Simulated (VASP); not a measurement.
Wanted: the native input for a VASP 6.6.1 run.

```yaml
Task: single point
Functional: PBEsol
Potentials_or_basis: VASP PAW PBE potentials, release 64 (Zn, Mg, O)
Cutoff: 520 eV
k_mesh: 6 × 6 × 1
Occupations: fermi-dirac, width 0.05 eV
Spin: no spin polarisation
Dipole_correction: no
Further_INCAR_settings: ALGO = Normal; EDIFF = 1e-06; NBANDS = 51
```

The structure of Mg7ZnO8 (an interface model) lies in POSCAR:

```
Mg7ZnO8
1.0
    3.2299240000      0.0000000000      0.0000000000
   -1.6149620000      2.7971960000      0.0000000000
    0.0000000000      0.0000000000     21.5701930000
Zn Mg O
1 7 8
Direct
    0.6666670000      0.3333330000      0.1205210000
    0.6666670000      0.3333330000      0.3681260000
    0.6666670000      0.3333330000      0.6193050000
    0.6666670000      0.3333330000      0.8704840000
    0.3333330000      0.6666670000      0.2425360000
    0.3333330000      0.6666670000      0.4937150000
    0.3333330000      0.6666670000      0.7448940000
    0.3333330000      0.6666670000      0.9960730000
    0.3333330000      0.6666670000      0.0912490000
    0.3333330000      0.6666670000      0.3377120000
    0.3333330000      0.6666670000      0.5888910000
    0.3333330000      0.6666670000      0.8400700000
    0.6666670000      0.3333330000      0.2121230000
    0.6666670000      0.3333330000      0.4633020000
    0.6666670000      0.3333330000      0.7144810000
    0.6666670000      0.3333330000      0.9656600000
```

These files were run (other wordings do the same):

INCAR

```
  ALGO = Normal
  EDIFF = 1E-6
  ENCUT = 520
  GGA = PS
  GGA_COMPAT = False
  ISIF = 2
  ISMEAR = -1
  LASPH = True
  LCHARG = True
  LELF = True
  LREAL = False
  LVHAR = True
  LWAVE = False
  NBANDS = 51
  NELM = 120
  PREC = Accurate
  SIGMA = 0.05
```

KPOINTS

```
k-points
0
Gamma
  6 6 1
```

Potentials or basis: VASP PAW PBE potentials, release 64 (Zn, Mg, O).

Launch:

```sh
$ cat potpaw_PBE.64/Zn/POTCAR potpaw_PBE.64/Mg/POTCAR potpaw_PBE.64/O/POTCAR > POTCAR
$ mpirun -np 1 vasp_std > vasp.out
```

Results of the run:

* Pressure: -2.4 GPa
* Largest force: 0.640 eV/Å
* Band gap on the k mesh: 1.98 eV

Caveat: the PAW data sets were made with another functional, which shifts forces and pressure a little.

It took 89 s on 1 thread of Intel Xeon 8481C, on a shared host, peak memory 0.31 GiB.
